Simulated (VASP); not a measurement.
Input of a VASP 6.6.1 run:

Contents of POSCAR:

```
V
1.0
   -1.4795630794      1.4795630794      1.4795630794
    1.4795630794     -1.4795630794      1.4795630794
    1.4795630794      1.4795630794     -1.4795630794
V
1
Direct
    0.0000000000      0.0000000000      0.0000000000
```

Contents of INCAR.step1:

```
SYSTEM = V
  PREC = Accurate
  ENCUT = 400
  EDIFF = 1E-5
  ISMEAR = 0
  SIGMA = 0.1
  LREAL = .FALSE.
  LASPH = .TRUE.
  NELM = 120
  ALGO = Normal
  ISIF = 2
  LWAVE = .TRUE.
  LCHARG = .FALSE.
  GGA = PE
  NBANDS = 12
  GGA_COMPAT = .FALSE.
```

The input INCAR.step2:

```
SYSTEM = V
  PREC = Accurate
  ENCUT = 400
  EDIFF = 1E-6
  ISMEAR = 0
  SIGMA = 0.1
  LREAL = .FALSE.
  LASPH = .TRUE.
  NELM = 120
  ALGO = Normal
  ISIF = 2
  LWAVE = .FALSE.
  LCHARG = .FALSE.
  GGA = PE
  LHFCALC = .TRUE.
  HFSCREEN = 0.2079
  PRECFOCK = Normal
  ISTART = 1
  NBANDS = 12
  GGA_COMPAT = .FALSE.
```

Contents of KPOINTS:

```
Automatic mesh
0
G
  8 8 8
  0 0 0
```

Potentials or basis: VASP PAW PBE potentials, release 64 (V_sv).

The run is started by

```bash
$ cat potpaw_PBE.64/V_sv/POTCAR > POTCAR
$ cp INCAR.step1 INCAR
$ mpirun -np 1 vasp_std > vasp.out
$ cp INCAR.step2 INCAR
$ mpirun -np 1 vasp_std > vasp.out
```

Problem. Estimate the band gap on the k mesh.

Solution. Zero (an odd number of electrons rules out a gap without spin polarisation).

Problem. Estimate the pressure.

Solution. -0.7 GPa.

Caveat: the k points lie up to 0.38 Å⁻¹ apart, too coarse for converged energies and pressures of a metal; the PAW data sets were made with another functional, which shifts forces and pressure a little.

Time and hardware: the HSE06 single point behind this took 24 min of wall time on one MPI rank of Intel Xeon Platinum 8259CL (Skylake/Cascade Lake). The host was shared, so the time is rough.
